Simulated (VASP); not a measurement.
Here is a VASP 6.6.1 calculation.

Contents of INCAR:

```
SYSTEM = Sr
PREC = Accurate
ENCUT = 520
EDIFF = 1E-7
ISMEAR = 0
SIGMA = 0.1
LREAL = .FALSE.
LASPH = .TRUE.
NELM = 100
ALGO = Fast
ISIF = 2
LWAVE = .FALSE.
LCHARG = .FALSE.
GGA = PE
IVDW = 12
NBANDS = 28
```

File KPOINTS:

```
Automatic mesh
0
G
  12 12 4
  0 0 0
```

POSCAR

```
Sr
1.0
    4.1919815750      0.0000000000      0.0000000000
   -2.0959907875      3.6303625362      0.0000000000
    0.0000000000      0.0000000000     13.7385329191
Sr
4
Direct
    0.0000000000      0.0000000000      0.0000000000
    0.3333333333      0.6666666667      0.2500000000
    0.0000000000      0.0000000000      0.5000000000
    0.6666666667      0.3333333333      0.7500000000
```

Potentials or basis: VASP PAW PBE potentials, release 64 (Sr_sv).

Launch:

```bash
$ cat potpaw_PBE.64/Sr_sv/POTCAR > POTCAR
$ mpirun -np 1 vasp_std > vasp.out
```

Question: Estimate the pressure.

Answer: 0.0 GPa.

Question: Predict the band gap on the k mesh.

Answer: Zero (bands 20 and 21 overlap by 0.19 eV).

Question: Estimate the dispersion energy per atom.

Answer: -0.205 eV.

Run time: the PBE+D3(BJ) single point behind this (4 atoms in its input) took 17 min (wall time) on one MPI rank of Intel Xeon 8259CL. The host was shared with other jobs, which can slow a run.
